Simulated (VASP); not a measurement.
# BaTe (R3m) in VASP: a series of runs

The runs below take BaTe through single point, with PBEsol.

Everything below comes from runs of VASP 6.6.1. Logs are shortened: lines on timing, memory, paths and dates and some standing lists are left out, and cuts for length are marked.

### Step 1. The cell of the first run

The structure is trigonal, space group R3m (No. 160). The conventional cell has a = 6.028 Å, b = 6.028 Å, c = 7.383 Å, α = 90.00°, β = 90.00°, γ = 120.00°. Within 4.7 Å of Ba (site symmetry 3m) lie 8 Te at 3.59 to 3.79 Å and 6 Ba at 4.26 Å. Te (site symmetry 3m) has 8 Ba at 3.59 to 3.79 Å and 6 Te at 4.26 Å within 4.7 Å.

### Step 2. Single point, PBEsol

INCAR reads:

```
SYSTEM = BaTe
ALGO     = Normal         ! electronic algorithm
EDIFF    = 1E-7           ! SCF threshold, eV
ENCUT    = 520            ! plane-wave cutoff, eV
GGA      = PS             ! functional
ISIF     = 2              ! what is computed and relaxed
ISMEAR   = 0              ! smearing method
LASPH    = .True.         ! aspherical terms in the spheres
LCHARG   = .False.        ! write CHGCAR
LREAL    = .False.        ! projectors in reciprocal space
LWAVE    = .False.        ! write WAVECAR
NBANDS   = 15             ! bands
NELM     = 100            ! most SCF steps
PREC     = Accurate       ! precision mode
SIGMA    = 0.05           ! smearing width, eV
```

KPOINTS reads:

```
k-points
0
Gamma
  6 6 6
  0 0 0
```

POSCAR reads:

```
BaTe
1.0
    4.2624660000      0.0000000000      0.0000000000
    0.0000000000      4.2624660000      0.0000000000
    0.0000000000      0.0000000000      4.2624660000
Ba Te
1 1
Direct
    0.0000000000      0.0000000000      0.0000000000
    0.5135449824      0.5135449824      0.5135449824
```

Potentials or basis: VASP PAW PBE potentials, release 64 (Ba_sv, Te).

The run is started by

```console
$ cat potpaw_PBE.64/Ba_sv/POTCAR potpaw_PBE.64/Te/POTCAR > POTCAR
$ mpirun -np 1 vasp_std > vasp.out
```

OUTCAR:

```text
SYSTEM = BaTe
   EDIFF = 1E-7
   ENCUT = 520
   GGA = PS
   ISIF = 2
   ISMEAR = 0
   LASPH = .True.
   LREAL = .False.
   NELM = 100
   PREC = Accurate

 ion  position               nearest neighbor table
   1  0.000  0.000  0.000-   2 3.59   2 3.66   2 3.66   2 3.66   2 3.73   2 3.73   2 3.73   2 3.79

   2  0.514  0.514  0.514-   1 3.59   1 3.66   1 3.66   1 3.66   1 3.73   1 3.73   1 3.73   1 3.79

  LATTYP: Found a simple cubic cell.
 ALAT       =     4.2624660000

  Lattice vectors:

 A1 = (   4.2624660000,   0.0000000000,   0.0000000000)
 A2 = (   0.0000000000,   4.2624660000,   0.0000000000)
 A3 = (   0.0000000000,   0.0000000000,   4.2624660000)

Analysis of symmetry for initial positions (statically):
=====================================================================
 Subroutine PRICEL returns:
 Original cell was already a primitive cell.

 Routine SETGRP: Setting up the symmetry group for a
 simple cubic supercell.

 Subroutine GETGRP returns: Found  6 space group operations
 (whereof  6 operations were pure point group operations)
 out of a pool of 48 trial point group operations.

The static configuration has the point symmetry C_3v.

Analysis of symmetry for dynamics (positions and initial velocities):
=====================================================================
 Subroutine PRICEL returns:
 Original cell was already a primitive cell.

 Routine SETGRP: Setting up the symmetry group for a
 simple cubic supercell.

 Subroutine GETGRP returns: Found  6 space group operations
 (whereof  6 operations were pure point group operations)
 out of a pool of 48 trial point group operations.

The dynamic configuration has the point symmetry C_3v.

 Subroutine INISYM returns: Found  6 space group operations
 (whereof  6 operations are pure point group operations),
 and found     1 'primitive' translations

----------------------------------------------------------------------------------------

                                     Primitive cell

  volume of cell :      77.4431

  direct lattice vectors                    reciprocal lattice vectors
     4.262466000  0.000000000  0.000000000     0.234605977  0.000000000  0.000000000
     0.000000000  4.262466000  0.000000000     0.000000000  0.234605977  0.000000000
     0.000000000  0.000000000  4.262466000     0.000000000  0.000000000  0.234605977

  length of vectors
     4.262466000  4.262466000  4.262466000     0.234605977  0.234605977  0.234605977

  position of ions in fractional coordinates (direct lattice)
     0.000000000  0.000000000  0.000000000
     0.513544982  0.513544982  0.513544982

  ion indices of the primitive-cell ions
   primitive index   ion index
                 1           1
                 2           2

----------------------------------------------------------------------------------------

 KPOINTS: k-points

Automatic generation of k-mesh.
 Grid dimensions read from file:
 generate k-points for:    6    6    6

 Generating k-lattice:

  Cartesian coordinates                     Fractional coordinates (reciprocal lattice)
     0.039100996  0.000000000  0.000000000     0.166666667  0.000000000  0.000000000
     0.000000000  0.039100996  0.000000000     0.000000000  0.166666667  0.000000000
     0.000000000  0.000000000  0.039100996     0.000000000  0.000000000  0.166666667

  Length of vectors
     0.039100996  0.039100996  0.039100996

  Shift w.r.t. Gamma in fractional coordinates (k-lattice)
     0.000000000  0.000000000  0.000000000

 Subroutine IBZKPT returns following result:
 ===========================================

 Found     32 irreducible k-points:

 Following reciprocal coordinates:
            Coordinates               Weight
  0.000000  0.000000  0.000000      1.000000
  0.166667  0.000000  0.000000      6.000000
  0.333333  0.000000  0.000000      6.000000
  0.500000  0.000000  0.000000      3.000000
  0.166667  0.166667  0.000000      6.000000
 -0.166667  0.166667  0.000000      6.000000
[... 16 lines left out ...]
 -0.166667  0.333333  0.333333      6.000000
  0.500000  0.333333  0.166667     12.000000
 [... further k-points ...]
   k-points           NKPTS =     32   k-points in BZ     NKDIM =     32   number of bands    NBANDS=     15
   number of dos      NEDOS =    301   number of ions     NIONS =      2
   total plane-waves  NPLWV =  32768
   dimension x,y,z NGX =    32 NGY =   32 NGZ =   32
   dimension x,y,z NGXF=    64 NGYF=   64 NGZF=   64
   ions per type =               1   1
   NGX,Y,Z   is equivalent  to a cutoff of  12.48, 12.48, 12.48 a.u.
   NGXF,Y,Z  is equivalent  to a cutoff of  24.96, 24.96, 24.96 a.u.
 SYSTEM =  BaTe
   PREC   = accura    normal or accurate (medium, high low for compatibility)
   ISTART =      0    job   : 0-new  1-cont  2-samecut
   ICHARG =      2    charge: 1-file 2-atom 10-const
   ISPIN  =      1    spin polarized calculation?
   LNONCOLLINEAR =      F non collinear calculations
[... 63 lines left out ...]
      3      -9.4099      2.00000
      4      -9.4099      2.00000
      5      -6.7185      2.00000
      6       3.2748      2.00000
      7       3.2748      2.00000
      8       3.3029      2.00000
      9       4.4254      0.00000
     10       4.4254      0.00000
     11       5.8934      0.00000
     12       8.2187      0.00000
     13       8.2229      0.00000
     14       8.2229      0.00000
     15      12.0783      0.00000

 k-point     2 :       0.1667    0.0000    0.0000
  band No.  band energies     occupation
      1     -24.3861      2.00000
      2      -9.5717      2.00000
      3      -9.3987      2.00000
      4      -9.3972      2.00000
      5      -6.5264      2.00000
      6       2.0938      2.00000
      7       3.1604      2.00000
      8       3.1740      2.00000
      9       4.5640      0.00000
     10       5.2472      0.00000
     11       6.9433      0.00000
     12       8.2669      0.00000
     13       8.3255      0.00000
     14       8.3706      0.00000
     15      10.6617      0.00000

 k-point     3 :       0.3333    0.0000    0.0000
  band No.  band energies     occupation
      1     -24.3728      2.00000
      2      -9.8512      2.00000
      3      -9.3727      2.00000
      4      -9.3716      2.00000
      5      -6.1541      2.00000
      6       0.7786      2.00000
      7       2.9255      2.00000
      8       2.9264      2.00000
      9       4.9294      0.00000
     10       6.8458      0.00000
     11       8.3650      0.00000
     12       8.4858      0.00000
     13       8.6678      0.00000
     14       8.7647      0.00000
     15       9.1891      0.00000

 k-point     4 :       0.5000    0.0000    0.0000
  band No.  band energies     occupation
      1     -24.3662      2.00000
      2      -9.9764      2.00000
      3      -9.3595      2.00000
      4      -9.3587      2.00000
      5      -5.9645      2.00000
      6       0.2586      2.00000
      7       2.8042      2.00000
      8       2.8099      2.00000
      9       5.1834      0.00000
     10       8.3785      0.00000
     11       8.4791      0.00000
     12       8.5733      0.00000
     13       8.6103      0.00000
     14       9.2139      0.00000
     15       9.2553      0.00000
[... 307 lines left out ...]
 k-point    22 :      -0.3333    0.3333    0.1667
  band No.  band energies     occupation
      1     -24.3477      2.00000
      2      -9.7249      2.00000
      3      -9.6636      2.00000
      4      -9.4430      2.00000
      5      -6.0720      2.00000
      6       1.3467      2.00000
      7       1.6509      2.00000
      8       2.5392      2.00000
      9       5.7487      0.00000
     10       6.7793      0.00000
     11       6.8296      0.00000
     12       8.0707      0.00000
     13       8.4964      0.00000
     14       9.7666      0.00000
     15      11.6089      0.00000

 k-point    23 :      -0.1667    0.3333    0.3333
  band No.  band energies     occupation
      1     -24.3477      2.00000
      2      -9.7255      2.00000
      3      -9.6630      2.00000
      4      -9.4430      2.00000
      5      -6.0717      2.00000
      6       1.3435      2.00000
      7       1.6510      2.00000
      8       2.5397      2.00000
      9       5.7506      0.00000
     10       6.7840      0.00000
     11       6.8318      0.00000
     12       8.0652      0.00000
     13       8.5014      0.00000
     14       9.7689      0.00000
     15      11.5873      0.00000

 k-point    24 :       0.5000    0.3333    0.1667
  band No.  band energies     occupation
      1     -24.3414      2.00000
      2      -9.7957      2.00000
      3      -9.6539      2.00000
      4      -9.4286      2.00000
      5      -6.0559      2.00000
      6       1.1678      2.00000
      7       1.5855      2.00000
      8       2.6820      2.00000
      9       5.4812      0.00000
     10       6.6164      0.00000
     11       6.7551      0.00000
     12       8.3401      0.00000
     13       9.0818      0.00000
     14      10.3211      0.00000
     15      10.9353      0.00000

 [... further k-points ...]

------------------------ aborting loop because EDIFF is reached ----------------------------------------

  FORCE on cell =-STRESS in cart. coord.  units (eV):
  Direction    XX          YY          ZZ          XY          YZ          ZX
  --------------------------------------------------------------------------------------
  -------------------------------------------------------------------------------------
  Total       -0.8081080     -0.8081080     -0.8081080      0.0237190      0.0237190      0.0237190
  in kB      -16.7184960    -16.7184960    -16.7184960      0.4907082      0.4907082      0.4907082
  external PRESSURE =     -16.7184960 kB  Pullay stress =       0.0000000 kB

 VOLUME and BASIS-vectors are now :
 -----------------------------------------------------------------------------
  energy-cutoff  :      520.00
  volume of cell :       77.44
      direct lattice vectors                 reciprocal lattice vectors
     4.262466000  0.000000000  0.000000000     0.234605977  0.000000000  0.000000000
     0.000000000  4.262466000  0.000000000     0.000000000  0.234605977  0.000000000
     0.000000000  0.000000000  4.262466000     0.000000000  0.000000000  0.234605977

 POSITION                                       TOTAL-FORCE (eV/Angst)
 -----------------------------------------------------------------------------------
      0.00000      0.00000      0.00000         0.044815      0.044815      0.044815
      2.18897      2.18897      2.18897        -0.044815     -0.044815     -0.044815
 -----------------------------------------------------------------------------------
    total drift:                               -0.000026     -0.000026     -0.000026

  FREE ENERGIE OF THE ION-ELECTRON SYSTEM (eV)
  ---------------------------------------------------
  free  energy   TOTEN  =        -8.9048307079 eV

  energy  without entropy=       -8.9048307079  energy(sigma->0) =       -8.90483071
```

Wall time 40 s (1 thread of Intel Xeon Platinum 8375C at 2.90GHz (Ice Lake), shared host); peak memory 0.19 GiB.

What came out:

| Quantity | Value |
| --- | --- |
| Free energy | -8.9048 eV |
| Pressure | -1.7 GPa |
| Largest force | 0.078 eV/Å |
| Band gap on the k mesh | 0.76 eV (least direct gap 0.91 eV) |

Forces on the atoms (eV/Å):
```
Ba   0.045  0.045  0.045
Te  -0.045 -0.045 -0.045
```

Caveat: the cell differs from its parent crystal (all Te atoms moved -0.100 Å, as atom 2 towards its neighbour atom 1 (Ba) at 3.691 Å); semilocal functionals underestimate gaps, and a narrow one can read as zero; the PAW data sets were made with another functional, which shifts forces and pressure a little; spin-orbit coupling is left out, which moves the levels of the heavy elements. A k mesh can miss the band edges.

### Step 3. Single point, PBEsol

Changes to INCAR since step 2:

```diff
@@ -2,3 +2,3 @@
 ALGO     = Normal         ! electronic algorithm
-EDIFF    = 1E-7           ! SCF threshold, eV
+EDIFF    = 1E-6           ! SCF threshold, eV
 ENCUT    = 520            ! plane-wave cutoff, eV
```

KPOINTS is that of step 2.

Changes to POSCAR since step 2:

```diff
@@ -9,2 +9,2 @@
     0.0000000000      0.0000000000      0.0000000000
-    0.5135449824      0.5135449824      0.5135449824
+    0.4898412632      0.4898412632      0.4898412632
```

Potentials or basis: VASP PAW PBE potentials, release 64 (Ba_sv, Te).

The run is started by

```console
$ cat potpaw_PBE.64/Ba_sv/POTCAR potpaw_PBE.64/Te/POTCAR > POTCAR
$ mpirun -np 1 vasp_std > vasp.out
```

Run time: 24 s. Hardware: 1 thread of Intel Xeon Platinum 8375C at 2.90GHz (Ice Lake), shared host; peak memory 0.2 GiB.

Results (log left out):

```
Free energy            : -8.9065 eV
Pressure               : -1.7 GPa
Largest force          : 0.057 eV/Å
Band gap on the k mesh : 0.73 eV (least direct gap 0.90 eV)
```

Forces in eV/Å, atoms in the order of the input:
```
Ba  -0.033 -0.033 -0.033
Te   0.033  0.033  0.033
```

Levels at points of the mesh, in eV from the valence-band top:
```tsv
k point	band 5	band 6	band 7	band 8	band 9	band 10	band 11	band 12
(0.00, 0.00, 0.00)	-10.40	-0.39	-0.39	-0.37	0.73	0.73	2.22	4.54
(0.50, 0.00, 0.00)	-9.64	-3.42	-0.87	-0.87	1.51	4.74	4.82	4.90
(0.50, 0.50, 0.00)	-9.84	-2.05	-2.05	0.00	0.90	2.47	2.89	2.90
(0.50, 0.50, 0.50)	-9.46	-2.91	-2.91	-2.91	4.64	4.65	4.65	6.28
```

Caveat: the cell differs from its parent crystal (all Te atoms moved +0.075 Å, as atom 2 towards its neighbour atom 1 (Ba) at 3.691 Å); semilocal functionals underestimate gaps, and a narrow one can read as zero; the PAW data sets were made with another functional, which shifts forces and pressure a little; spin-orbit coupling is left out, which moves the levels of the heavy elements. A k mesh can miss the band edges.

### Step 4. Single point, PBEsol

INCAR reads:

```
SYSTEM = BaTe
PREC = Accurate
ENCUT = 520
EDIFF = 1E-6
ISMEAR = 0
SIGMA = 0.05
LREAL = .FALSE.
LASPH = .TRUE.
NELM = 60
ALGO = Normal
ISIF = 2
LWAVE = .FALSE.
LCHARG = .FALSE.
GGA = PS
NBANDS = 15
```

KPOINTS reads:

```
regular mesh
0
G
  6 6 6
  0 0 0
```

Changes to POSCAR since step 3:

```diff
@@ -9,2 +9,2 @@
     0.0000000000      0.0000000000      0.0000000000
-    0.4898412632      0.4898412632      0.4898412632
+    0.5067724912      0.5067724912      0.5067724912
```

The run is started by

```console
$ cat potpaw_PBE.64/Ba_sv/POTCAR potpaw_PBE.64/Te/POTCAR > POTCAR
$ mpirun -np 1 vasp_std > vasp.out
```

Wall time 32 s (1 thread of Intel Xeon Platinum 8375C at 2.90GHz (Ice Lake), shared host); peak memory 0.2 GiB.

The run converged. Its results:

- Free energy: -8.9077 eV
- Pressure: -1.7 GPa
- Largest force: 0.037 eV/Å
- Band gap on the k mesh: 0.72 eV (least direct gap 0.89 eV)

Forces in eV/Å, atoms in the order of the input:
```
Ba   0.021  0.021  0.021
Te  -0.021 -0.021 -0.021
```

Levels at points of the mesh, in eV from the valence-band top:
```csv
k point,band 6,band 7,band 8,band 9,band 10,band 11
"(0.00, 0.00, 0.00)",-0.38,-0.38,-0.38,0.72,0.72,2.21
"(0.50, 0.00, 0.00)",-3.42,-0.88,-0.87,1.50,4.76,4.82
"(0.50, 0.50, 0.00)",-2.06,-2.06,0.00,0.89,2.46,2.88
"(0.50, 0.50, 0.50)",-2.92,-2.92,-2.92,4.64,4.65,4.65
```

Caveat: the cell differs from its parent crystal (all Te atoms moved -0.050 Å, as atom 2 towards its neighbour atom 1 (Ba) at 3.691 Å); semilocal functionals underestimate gaps, and a narrow one can read as zero; the PAW data sets were made with another functional, which shifts forces and pressure a little; spin-orbit coupling is left out, which moves the levels of the heavy elements.

### Step 5. Single point, PBEsol

INCAR reads:

```
ALGO = Normal ; EDIFF = 1E-7
ENCUT = 520 ; GGA = PS
ISIF = 2 ; ISMEAR = 0
LASPH = T ; LCHARG = F
LREAL = F ; LWAVE = F
NBANDS = 15 ; NELM = 60
PREC = Accurate ; SIGMA = 0.05
```

KPOINTS reads:

```
k-points
0
Gamma
  6 6 6
```

Changes to POSCAR since step 4:

```diff
@@ -9,2 +9,2 @@
     0.0000000000      0.0000000000      0.0000000000
-    0.5067724912      0.5067724912      0.5067724912
+    0.4966137544      0.4966137544      0.4966137544
```

The run is started by

```console
$ cat potpaw_PBE.64/Ba_sv/POTCAR potpaw_PBE.64/Te/POTCAR > POTCAR
$ mpirun -np 1 vasp_std > vasp.out
```

Run time: 27 s. Hardware: 1 thread of Intel Xeon Platinum 8375C at 2.90GHz (Ice Lake), shared host; peak memory 0.19 GiB.

Results (log left out):

```
Free energy            : -8.9084 eV
Pressure               : -1.7 GPa
Largest force          : 0.018 eV/Å
Band gap on the k mesh : 0.71 eV (least direct gap 0.89 eV)
```

Forces in eV/Å, atoms in the order of the input:
```
Ba  -0.011 -0.011 -0.011
Te   0.011  0.011  0.011
```

Levels at points of the mesh, in eV from the valence-band top:
```
           k point  band 4  band 5  band 6  band 7  band 8  band 9  band 10  band 11  band 12  band 13
(0.00, 0.00, 0.00)  -13.10  -10.40   -0.38   -0.38   -0.38    0.71     0.71     2.21     4.53     4.53
(0.50, 0.00, 0.00)  -13.05   -9.65   -3.43   -0.88   -0.88    1.50     4.77     4.83     4.89     4.93
(0.50, 0.50, 0.00)  -13.01   -9.85   -2.06   -2.06    0.00    0.89     2.45     2.88     2.88     6.19
(0.50, 0.50, 0.50)  -13.38   -9.47   -2.92   -2.92   -2.92    4.64     4.64     4.64     6.26     6.26
```

Caveat: semilocal functionals underestimate gaps, and a narrow one can read as zero; the PAW data sets were made with another functional, which shifts forces and pressure a little; spin-orbit coupling is left out, which moves the levels of the heavy elements. A k mesh can miss the band edges.

### Step 6. Summary

| cell | gap on the mesh (eV) | pressure (GPa) | largest force (eV/Å) |
| --- | --- | --- | --- |
| as given, atomic positions A | 0.76 | -1.7 | 0.08 |
| as given, atomic positions B | 0.73 | -1.7 | 0.06 |
| as given, atomic positions C | 0.72 | -1.7 | 0.04 |
| as given, atomic positions D | 0.71 | -1.7 | 0.02 |

Alike in all rows: task single point; level PBEsol; potentials or basis VASP PAW PBE potentials, release 64 (Ba_sv, Te); no spin polarisation; k mesh 6 × 6 × 6; cutoff (eV) 520; smearing gaussian 0.05 eV.

Caveats: semilocal functionals underestimate gaps, and a narrow one can read as zero; the PAW data sets were made with another functional, which shifts forces and pressure a little; spin-orbit coupling is left out, which moves the levels of the heavy elements.

Absolute energies hang on the potentials; compare differences alone.
